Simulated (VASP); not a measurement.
A run of VASP 6.6.1:

The input INCAR:

```
ALGO = Normal ; EDIFF = 1E-6
ENCUT = 600 ; GGA = PE
GGA_COMPAT = F ; ISIF = 2
ISMEAR = 0 ; LASPH = T
LCHARG = F ; LREAL = F
LWAVE = F ; NBANDS = 15
NELM = 120 ; PREC = Accurate
SIGMA = 0.1
```

The input KPOINTS:

```
k-points
0
Gamma
  10 10 10
```

Contents of POSCAR:

```
ZrC
1.0
    0.0000000000      2.3544296243      2.3544296243
    2.3544296243      0.0000000000      2.3544296243
    2.3544296243      2.3544296243      0.0000000000
Zr C
1 1
Direct
    0.5000000000      0.5000000000      0.5000000000
    0.0000000000      0.0000000000      0.0000000000
```

Potentials or basis: VASP PAW PBE potentials, release 64 (Zr_sv, C).

The run is started by

```sh
$ cat potpaw_PBE.64/Zr_sv/POTCAR potpaw_PBE.64/C/POTCAR > POTCAR
$ mpirun -np 1 vasp_std > vasp.out
```

Hardware: 1 thread of Intel Xeon 8481C, on a shared host.

Question: Estimate the wall time of this run.

Answer: It took 20 s on 1 thread of Intel Xeon 8481C, with other jobs on the host, peak memory 0.17 GiB. Counts: scf iterations 14, k points 47.
